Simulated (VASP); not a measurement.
A run of VASP 6.6.1 is set up as follows.

Contents of INCAR:

```
SYSTEM = Cd
PREC = Accurate ; ENCUT = 520
EDIFF = 1E-6 ; ISMEAR = -1
SIGMA = 0.1 ; LREAL = .False.
LASPH = .True. ; NELM = 80
ALGO = Normal ; ISIF = 2
LWAVE = .False. ; LCHARG = .False.
GGA = CA ; NBANDS = 19
```

File KPOINTS:

```
regular mesh
0
Gamma
  10 10 10
  0 0 0
```

The input POSCAR:

```
Cd
1.0
    0.0000000000      3.2364396173      3.2364396173
    3.2364396173      0.0000000000      3.2364396173
    3.2364396173      3.2364396173      0.0000000000
Cd
2
Direct
    0.1250000000      0.1250000000      0.1250000000
    0.8750000000      0.8750000000      0.8750000000
```

Potentials or basis: VASP PAW LDA potentials, release 64 (Cd).

Launch:

```bash
$ cat potpaw_LDA.64/Cd/POTCAR > POTCAR
$ mpirun -np 1 vasp_std > vasp.out
```

Question: Estimate the pressure.

Answer: -1.4 GPa.

Question: What does it give for the band gap on the k mesh?

Answer: Zero (bands 12 and 13 overlap by 5.09 eV).

Timing: the LDA single point behind this (2 atoms in its input) took 46 s of wall time on one MPI rank of Intel Xeon 8481C. The host was shared, so the time is rough.
